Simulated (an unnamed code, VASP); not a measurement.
## NaH: VASP beside the unnamed code

```
Na H
1.0
    -0.17978    2.39703    2.52288
     2.39703   -0.17978    2.52288
     2.21725    2.21725    0.00000
Na H
1 1
Direct
  0.00000 0.00000 0.00000
  0.50000 0.50000 0.50000
```

Change from the starting cell: engineering shear strain xy -0.1500, normal strain along z +0.0525.

Alike in both runs: task single point; functional r2SCAN; k mesh 8 × 8 × 8; occupations fermi-dirac, width 0.2 eV; no spin polarisation.

|  | VASP | unnamed code |
| --- | --- | --- |
| version | VASP 6.6.1 | unnamed code |
| potentials or method | VASP PAW PBE potentials, release 64 (Na_pv, H) | scalar-relativistic, plane waves, PAW |
| plane-wave cutoff (eV) | 520 | 520 |
| valence electrons in the cell | 8 | 10 |

|  | VASP | unnamed code | unnamed code less VASP |
| --- | --- | --- | --- |
| gap on the k mesh at the Fermi level (eV) | 3.74 | 3.73 | -0.016 |
| least direct gap on the mesh (eV) | 5.01 | 5.01 | +0.004 |
| pressure (GPa) | -1.1 | -1.0 | +0.16 |
| traceless stress, the component that is largest in VASP (GPa) | 3.83 | 3.85 | +0.017 |

VASP's potentials were made for PBE, not for r2SCAN. VASP's potentials hold 8 valence electrons a cell and the unnamed code's 10, so a difference there can come from the potentials and not from the codes.

How long it took:

|  | VASP | unnamed code |
| --- | --- | --- |
| wall time | not given | 3.2 s |
| run on | 1 core | 1 thread |
| processor | AMD EPYC 7R13 (Zen 3) | Arm Neoverse V2 |
| launch command | `mpirun -np 1 vasp_std > vasp.out` | `dft run input.yaml --threads 1 --pin off --max-ram 2048MiB --backend cpu --events-out ev --progress --plain --runs-dir out` |

Each time is that of a single run on a host shared with other jobs, which can slow it. A time includes anything else that the run computed. The unnamed code was a development build. These times show the scale of the cost.
